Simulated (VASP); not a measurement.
# MoS2 in VASP: single point with PBEsol+D4

Aim: the single point of MoS2 with PBEsol+D4.

Program: VASP 6.6.1. These are calculated values, not measurements. Logs are shortened: lines on timing, memory, paths and dates and some standing lists are left out, and cuts for length are marked.

### 1 The cell of the first run

The cell holds a sheet with vacuum, 3 atoms: a = 3.125 Å, b = 3.125 Å, c = 30.040 Å, α = 90.00°, β = 90.00°, γ = 120.00°.

### 2 Single point, PBEsol+D4

The input, INCAR:

```
SYSTEM = MoS2
  PREC = Accurate
  ENCUT = 400
  EDIFF = 1E-6
  ISMEAR = 0
  SIGMA = 0.03
  LREAL = .FALSE.
  LASPH = .TRUE.
  NELM = 120
  ALGO = Normal
  ISIF = 2
  LWAVE = .FALSE.
  LCHARG = .FALSE.
  LDIPOL = .TRUE.
  IDIPOL = 3
  DIPOL = 0.5 0.5 0.285
  GGA = PS
  IVDW = 13
  NBANDS = 20
  GGA_COMPAT = .FALSE.
  NELMDL = -8
```

The input, KPOINTS:

```
Automatic mesh
0
G
  12 12 1
  0 0 0
```

The input, POSCAR:

```
MoS2
1.0
    3.1251710353      0.0000000000      0.0000000000
   -1.5625855176      2.7064775077      0.0000000000
    0.0000000000      0.0000000000     30.0399999981
S Mo
2 1
Direct
    0.6666666667      0.3333333333      0.2329752645
    0.6666666667      0.3333333333      0.3369315265
    0.3333333333      0.6666666667      0.2849533955
```

Potentials or basis: VASP PAW PBE potentials, release 64 (S, Mo_sv).

Launch:

```bash
cat potpaw_PBE.64/S/POTCAR potpaw_PBE.64/Mo_sv/POTCAR > POTCAR
mpirun -np 1 vasp_std > vasp.out
```

OUTCAR:

```text
SYSTEM = MoS2
   PREC = Accurate
   ENCUT = 400
   EDIFF = 1E-6
   ISMEAR = 0
   LREAL = .FALSE.
   LASPH = .TRUE.
   NELM = 120
   ISIF = 2
   GGA = PS
   IVDW = 13
   NELMDL = -8

 ion  position               nearest neighbor table
   1  0.667  0.333  0.233-   3 2.39   3 2.39   3 2.39
   2  0.667  0.333  0.337-   3 2.39   3 2.39   3 2.39
   3  0.333  0.667  0.285-   1 2.39   2 2.39   1 2.39   2 2.39   1 2.39   2 2.39

  LATTYP: Found a hexagonal cell.
 ALAT       =     3.1251710353
 C/A-ratio  =     9.6122739072

  Lattice vectors:

 A1 = (   3.1251710353,   0.0000000000,   0.0000000000)
 A2 = (  -1.5625855176,   2.7064775077,   0.0000000000)
 A3 = (   0.0000000000,   0.0000000000,  30.0399999981)

Analysis of symmetry for initial positions (statically):
=====================================================================
 Subroutine PRICEL returns:
 Original cell was already a primitive cell.

 Routine SETGRP: Setting up the symmetry group for a
 hexagonal supercell.

 Subroutine GETGRP returns: Found 12 space group operations
 (whereof  6 operations were pure point group operations)
 out of a pool of 24 trial point group operations.

The static configuration has the point symmetry C_3v.
 The point group associated with its full space group is D_3h.

Analysis of symmetry for dynamics (positions and initial velocities):
=====================================================================
 Subroutine PRICEL returns:
 Original cell was already a primitive cell.

 Routine SETGRP: Setting up the symmetry group for a
 hexagonal supercell.

 Subroutine GETGRP returns: Found 12 space group operations
 (whereof  6 operations were pure point group operations)
 out of a pool of 24 trial point group operations.

The dynamic configuration has the point symmetry C_3v.
 The point group associated with its full space group is D_3h.

 Subroutine INISYM returns: Found 12 space group operations
 (whereof  6 operations are pure point group operations),
 and found     1 'primitive' translations

----------------------------------------------------------------------------------------

                                     Primitive cell

  volume of cell :     254.0845

  direct lattice vectors                    reciprocal lattice vectors
     3.125171035  0.000000000  0.000000000     0.319982487  0.184741975  0.000000000
    -1.562585518  2.706477508  0.000000000     0.000000000  0.369483950  0.000000000
     0.000000000  0.000000000 30.039999998     0.000000000  0.000000000  0.033288948

  length of vectors
     3.125171035  3.125171035 30.039999998     0.369483950  0.369483950  0.033288948

  position of ions in fractional coordinates (direct lattice)
     0.666666667  0.333333333  0.232975264
     0.666666667  0.333333333  0.336931527
     0.333333333  0.666666667  0.284953395

  ion indices of the primitive-cell ions
   primitive index   ion index
                 1           1
                 2           2
                 3           3

----------------------------------------------------------------------------------------

 KPOINTS: Automatic mesh

Automatic generation of k-mesh.
 Grid dimensions read from file:
 generate k-points for:   12   12    1

 Generating k-lattice:

  Cartesian coordinates                     Fractional coordinates (reciprocal lattice)
     0.026665207  0.015395165  0.000000000     0.083333333  0.000000000  0.000000000
     0.000000000  0.030790329  0.000000000     0.000000000  0.083333333  0.000000000
     0.000000000  0.000000000  0.033288948     0.000000000  0.000000000  1.000000000

  Length of vectors
     0.030790329  0.030790329  0.033288948

  Shift w.r.t. Gamma in fractional coordinates (k-lattice)
     0.000000000  0.000000000  0.000000000

 Subroutine IBZKPT returns following result:
 ===========================================

 Found     19 irreducible k-points:

 Following reciprocal coordinates:
            Coordinates               Weight
  0.000000  0.000000  0.000000      1.000000
  0.083333  0.000000  0.000000      6.000000
  0.166667  0.000000  0.000000      6.000000
  0.250000  0.000000  0.000000      6.000000
  0.333333  0.000000  0.000000      6.000000
  0.416667  0.000000  0.000000      6.000000
[... 11 lines left out ...]
  0.333333  0.250000  0.000000     12.000000
  0.333333  0.333333  0.000000      2.000000
   k-points           NKPTS =     19   k-points in BZ     NKDIM =     19   number of bands    NBANDS=     20
   number of dos      NEDOS =    301   number of ions     NIONS =      3
   total plane-waves  NPLWV =  78400
   dimension x,y,z NGX =    20 NGY =   20 NGZ =  196
   dimension x,y,z NGXF=    40 NGYF=   40 NGZF=  392
   ions per type =               2   1
   NGX,Y,Z   is equivalent  to a cutoff of  10.64, 10.64, 10.85 a.u.
   NGXF,Y,Z  is equivalent  to a cutoff of  21.28, 21.28, 21.69 a.u.
 SYSTEM =  MoS2
   PREC   = accura    normal or accurate (medium, high low for compatibility)
   ISTART =      0    job   : 0-new  1-cont  2-samecut
   ICHARG =      2    charge: 1-file 2-atom 10-const
   ISPIN  =      1    spin polarized calculation?
   LNONCOLLINEAR =      F non collinear calculations
   LSORBIT =      F    spin-orbit coupling
   LASPH  =      T    aspherical Exc in radial PAW
   ENCUT  =  400.0 eV  29.40 Ry    5.42 a.u.   5.10  5.10 48.99*2*pi/ulx,y,z
   NELM   =    120;   NELMIN=  2; NELMDL= -8     # of ELM steps
   EDIFF  = 0.1E-05   stopping-criterion for ELM
   LREAL  =      F    real-space projection
   EDIFFG = 0.1E-04   stopping-criterion for IOM
   NSW    =      0    number of steps for IOM
   IBRION =     -1    ionic relax: 0-MD 1-quasi-New 2-CG
   NFREE  =      0    steps in history (QN), initial steepest desc. (CG)
   ISIF   =      2    stress and relaxation
   ISYM   =      2    0-nonsym 1-usesym 2-fastsym
   POTIM  = 0.5000    time-step for ionic-motion
   TEBEG  =    0.0;   TEEND  =   0.0 temperature during run
   PSTRESS=    0.0 pullay stress
   NELECT =      26.0000    total number of electrons
   NUPDOWN=      -1.0000    fix difference up-down
   EMIN   =  10.00;   EMAX   =-10.00  energy-range for DOS
   EFERMI =   0.00;   METHOD = LEGACY
   ISMEAR =     0;   SIGMA  =   0.03  broadening in eV -4-tet -1-fermi 0-gaus
   EFERMI_NEDOS =   21; number of points for ismear=-14 and -15
   IALGO  =     38    algorithm
   IMIX   =      4    mixing-type and parameters
     AMIX     =   0.40;   BMIX     =  1.00
     AMIX_MAG =   1.60;   BMIX_MAG =  1.00
  volume/ion in A,a.u.               =      84.69       571.55
  Fermi-wavevector in a.u.,A,eV,Ry     =   0.765726  1.447012  7.977584  0.586336
  Thomas-Fermi vector in A             =   1.865909
   LORBIT       =      0    0 simple, 1 ext, 2 COOP (PROOUT), +10 PAW based schemes
   GGA     = PS    functional components
   LHFCALC =     F    Hartree Fock is set to
   AEXX    =    0.0000 exact exchange contribution
   IVDW    =    13    specifies the selected vdW correction
   LEPSILON=     F    determine dielectric tensor
   LRPA    =     F    only Hartree local field effects (RPA)
 non-spin polarized calculation
 Gauss-broadening in eV      SIGMA  =   0.03
  energy-cutoff  :      400.00
  volume of cell :      254.08
 maximum number of plane-waves:      4651
   NGX = 11   NGY = 11   NGZ = 97

 dipolmoment           0.000000      0.000000     -0.000006 electrons x Angstroem

 number of electron      26.0000004 magnetization

 dipolmoment           0.000000      0.000000      0.000004 electrons x Angstroem

 Free energy of the ion-electron system (eV)
  ---------------------------------------------------
  ext. energy  EPLUGINS =         0.00000000
  ---------------------------------------------------
  free energy    TOTEN  =       -23.42034844 eV

  energy without entropy =      -23.42034844  energy(sigma->0) =      -23.42034844

 E-fermi :  -2.9198     XC(G=0):  -2.6143

 val. band max:       -3.2513914823   @ k =   0.3333   0.3333   0.0000
 cond. band min:      -1.3835521432   @ k =   0.3333   0.3333   0.0000
 fundamental gap:      1.8678393390
 Fermi energy:        -2.9198083032

 k-point     1 :       0.0000    0.0000    0.0000
  band No.  band energies     occupation
      1     -63.9343      2.00000
      2     -38.1618      2.00000
      3     -37.8768      2.00000
      4     -37.8768      2.00000
      5     -17.5289      2.00000
      6     -16.1675      2.00000
[... 12 lines left out ...]
     19       2.3675      0.00000
     20       2.7301      0.00000

 k-point     2 :       0.0833    0.0000    0.0000
  band No.  band energies     occupation
      1     -63.9311      2.00000
      2     -38.1555      2.00000
      3     -37.9081      2.00000
      4     -37.8838      2.00000
      5     -17.4167      2.00000
      6     -16.1213      2.00000
[... 12 lines left out ...]
     19       2.5089      0.00000
     20       2.8807      0.00000

 k-point     3 :       0.1667    0.0000    0.0000
  band No.  band energies     occupation
      1     -63.9222      2.00000
      2     -38.1385      2.00000
      3     -37.9933      2.00000
      4     -37.9031      2.00000
      5     -17.0973      2.00000
      6     -15.9898      2.00000
[... 12 lines left out ...]
     19       2.9227      0.00000
     20       3.3085      0.00000

 k-point     4 :       0.2500    0.0000    0.0000
  band No.  band energies     occupation
      1     -63.9101      2.00000
      2     -38.1151      2.00000
      3     -38.1081      2.00000
      4     -37.9294      2.00000
      5     -16.6223      2.00000
      6     -15.7957      2.00000
[... 314 lines left out ...]
 k-point    18 :       0.3333    0.2500    0.0000
  band No.  band energies     occupation
      1     -63.8813      2.00000
      2     -38.2536      2.00000
      3     -38.1143      2.00000
      4     -38.0597      2.00000
      5     -15.2291      2.00000
      6     -15.2001      2.00000
[... 12 lines left out ...]
     19       5.0638      0.00000
     20       6.1381      0.00000

 k-point    19 :       0.3333    0.3333    0.0000
  band No.  band energies     occupation
      1     -63.8797      2.00000
      2     -38.2193      2.00000
      3     -38.1677      2.00000
      4     -38.0566      2.00000
      5     -15.1526      2.00000
      6     -15.1391      2.00000
[... 12 lines left out ...]
     19       4.3748      0.00000
     20       6.4298      0.00000

------------------------ aborting loop because EDIFF is reached ----------------------------------------

 vacuum level on the upper side and lower side of the slab       (xc-potential included)        -0.007        -0.008

  DFT-D4 for vdW energy calculation

  Edisp (eV):   -0.51427

  FORCE on cell =-STRESS in cart. coord.  units (eV):
  Direction    XX          YY          ZZ          XY          YZ          ZX
  --------------------------------------------------------------------------------------
  -------------------------------------------------------------------------------------
  Total      -0.09173    -0.09173    -0.11123    -0.00000     0.00000    -0.00000
  in kB      -0.57841    -0.57841    -0.70136    -0.00000     0.00000    -0.00000
  external pressure =       -0.62 kB  Pullay stress =        0.00 kB

 VOLUME and BASIS-vectors are now :
 -----------------------------------------------------------------------------
  energy-cutoff  :      400.00
  volume of cell :      254.08
      direct lattice vectors                 reciprocal lattice vectors
     3.125171035  0.000000000  0.000000000     0.319982487  0.184741975  0.000000000
    -1.562585518  2.706477508  0.000000000     0.000000000  0.369483950  0.000000000
     0.000000000  0.000000000 30.039999998     0.000000000  0.000000000  0.033288948

 POSITION                                       TOTAL-FORCE (eV/Angst)
 -----------------------------------------------------------------------------------
      1.56259      0.90216      6.99858        -0.000000      0.000000      0.002065
      1.56259      0.90216     10.12142        -0.000000      0.000000     -0.002065
     -0.00000      1.80432      8.56000         0.000000     -0.000000      0.000000
 -----------------------------------------------------------------------------------
    total drift:                                0.000001     -0.000000      0.000059

  FREE ENERGIE OF THE ION-ELECTRON SYSTEM (eV)
  ---------------------------------------------------
  free  energy   TOTEN  =       -23.9346205880 eV

  energy  without entropy=      -23.9346205880  energy(sigma->0) =      -23.93462059

 vacuum level on the upper side and lower side of the slab         2.661         2.661
```

It used 120 s of CPU time on 1 thread of Intel(R) Xeon(R) Processor (Emerald Rapids) (shared host).

Results:

| Quantity | Value |
| --- | --- |
| Free energy | -23.9346 eV |
| Band gap on the k mesh | 1.87 eV |
| Dispersion energy per atom | -0.171 eV |

Forces in eV/Å, atoms in the order of the input:
```
S    0.000  0.000  0.002
S    0.000  0.000 -0.002
Mo   0.000  0.000  0.000
```

Caveat: the PAW data sets were made with another functional, which shifts forces and pressure a little.
